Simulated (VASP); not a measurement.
Input of a VASP 6.6.1 run:

Contents of INCAR:

```
PREC = Accurate
ENCUT = 600
EDIFF = 1E-6
ISMEAR = 0
SIGMA = 0.1
LREAL = False
LASPH = True
NELM = 120
ALGO = Normal
ISIF = 2
LWAVE = False
LCHARG = False
GGA = PE
NBANDS = 22
GGA_COMPAT = False
```

The input KPOINTS:

```
regular mesh
0
Gamma
  4 4 4
```

The input POSCAR:

```
Si5N
1.0
    0.0000000000      3.5932414500      3.5932414500
    3.5932414500      0.0000000000      3.5932414500
    3.5932414500      3.5932414500      0.0000000000
Si N
5 1
Direct
    0.8563785200      0.8563785200      0.8563785200
    0.8563785200      0.8563785200      0.4308644400
    0.8563785200      0.4308644400      0.8563785200
    0.4308644400      0.8563785200      0.8563785200
    0.5000000000      0.5000000000      0.5000000000
    0.2500000000      0.2500000000      0.2500000000
```

Potentials or basis: VASP PAW PBE potentials, release 64 (Si, N).

Command:

```sh
$ cat potpaw_PBE.64/Si/POTCAR potpaw_PBE.64/N/POTCAR > POTCAR
$ mpirun -np 1 vasp_std > vasp.out
```

(1) Estimate the largest force.

(2) Predict the band gap on the k mesh.

(3) Predict the pressure.

Results:

(1) 7.528 eV/Å.

(2) zero (an odd number of electrons rules out a gap without spin polarisation).

(3) 9.6 GPa.

Caveat: the k points lie up to 0.38 Å⁻¹ apart, too coarse for converged energies and pressures of a metal; an odd number of electrons without spin polarisation forces a metal; a magnetic or distorted state may lie lower.

Run time: the PBE single point behind this (6 atoms in its input) took 28 s on one MPI rank of Intel Xeon 8481C. The host was shared, so the time is rough.
